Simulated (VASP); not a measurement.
**SnTe: vibrations by perturbation theory with LDA**

SnTe:

```xyz
2
Lattice="0.0000 3.1450 3.1450 3.1450 0.0000 3.1450 3.1450 3.1450 0.0000" Properties=species:S:1:pos:R:3 pbc="T T T"
Sn    0.0000    0.0000    0.0000
Te    3.1450    3.1450    3.1450
```

```
Program                : VASP 6.6.1
Task                   : vibrations by perturbation theory
Functional             : LDA
Potentials or basis    : VASP PAW LDA potentials, release 64 (Sn_d, Te)
Cutoff                 : 500 eV
k mesh                 : 16 × 16 × 16
Occupations            : fermi-dirac, width 0.01 eV
Spin                   : no spin polarisation
Dipole correction      : no
Further INCAR settings : ALGO = Normal; EDIFF = 1e-08; NBANDS = 17; IBRION = 8; NSW = 1
```

```json
{
  "Highest phonon frequency at Γ, LO-TO splitting left out": "13 cm⁻¹"
}
```

Phonon frequencies in cm⁻¹ (negative: imaginary):
| q point | frequencies |
| --- | --- |
| (0.000, 0.000, 0.000) | -2 -2 -2 13 13 13 |

It took 9.2 min on 1 thread of Oxide Virtual Turin-like Processor, on a shared host, peak memory 0.74 GiB.

Caveat: the cell stands under pressure or tension, which shifts response properties.
